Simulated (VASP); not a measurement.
**HoO: relaxation of cell and atoms with PBE**

Crystal: HoO.

```xyz
2
Lattice="3.2504 0.0000 0.0000 -1.6252 2.8149 0.0000 0.0000 0.0000 3.0791" Properties=species:S:1:pos:R:3 pbc="T T T"
Ho    0.0000    0.0000    0.0000
O     1.6252    0.9383    1.5395
```

The cell was built from a structure type or drawn by symmetry, and may not be a known phase.

```json
{
 "Program": "VASP 6.6.1",
 "Task": "relaxation of cell and atoms",
 "Functional": "PBE",
 "Potentials or basis": "VASP PAW PBE potentials, release 64 (Ho_3, O), 4f in core",
 "Cutoff": "600 eV",
 "k mesh": "18 × 18 × 18",
 "Occupations": "gaussian, width 0.1 eV",
 "Spin": "no spin polarisation",
 "Dipole correction": "no",
 "Mended": "yes",
 "Further INCAR settings": "ALGO = Normal; EDIFF = 1e-07; IBRION = 2; EDIFFG = -0.01; NSW = 100; ISIF = 3"
}
```

| Property | Result |
| --- | --- |
| Relaxed volume | 14.17 Å³/atom |
| Relaxed cell | a = 3.246 Å, b = 3.246 Å, c = 3.106 Å, α = 90.00°, β = 90.00°, γ = 120.00° |
| Space group after relaxing (to 0.1 Å) | P-6m2 (No. 187) |
| Energy gained by relaxing | 0.8 meV/atom |
| Ionic steps | 4 |
| Pressure after relaxing | 0.0 GPa |
| Band gap on the k mesh | zero (an odd number of electrons rules out a gap without spin polarisation) |

Step by step:
```csv
step,energy change (eV),largest force (eV/Å),pressure (GPa),volume (Å³)
1,0.0000,0.0000,0.90,28.17
2,-0.0012,0.0000,-0.71,28.49
3,-0.0014,0.0000,-0.33,28.41
4,-0.0016,0.0000,0.01,28.34
```

Final structure:
```yaml
crystal:
  lattice:
    - [3.24589, 0.00000, 0.00000]
    - [-1.62294, 2.81102, 0.00000]
    - [0.00000, 0.00000, 3.10551]
  atoms:
    - { symbol: Ho, position: [0.00000, 0.00000, 0.00000] }
    - { symbol: O, position: [0.66667, 0.33333, 0.50000] }
```

Levels at points of the mesh, in eV from the Fermi level:
```csv
k point,band 4,band 5,band 6,band 7,band 8,band 9,band 10,band 11
"(0.00, 0.00, 0.00)",-20.21,-5.12,-5.12,-4.40,-2.12,-0.17,3.55,3.55
"(0.50, 0.00, 0.00)",-19.07,-7.10,-5.37,-4.62,-1.39,3.07,5.25,5.34
"(0.00, 0.00, 0.50)",-18.65,-7.68,-4.88,-4.88,1.62,1.97,1.97,4.10
"(0.50, 0.00, 0.50)",-19.61,-6.42,-5.98,-5.78,0.54,2.68,6.10,7.15
```

It took 2.6 min on 1 thread of Intel(R) Xeon(R) 6975P-C (Granite Rapids) (shared host), peak memory 0.31 GiB.

Caveat: spin-orbit coupling is left out, which moves the levels of the heavy elements; the 4f electrons are frozen in the core, so they carry no moment and show no levels; an odd number of electrons without spin polarisation forces a metal; a magnetic or distorted state may lie lower; the run has no spin polarisation. With open d or f shells a metallic result of PBE can be an artefact of self-interaction; +U or a hybrid may open a gap.
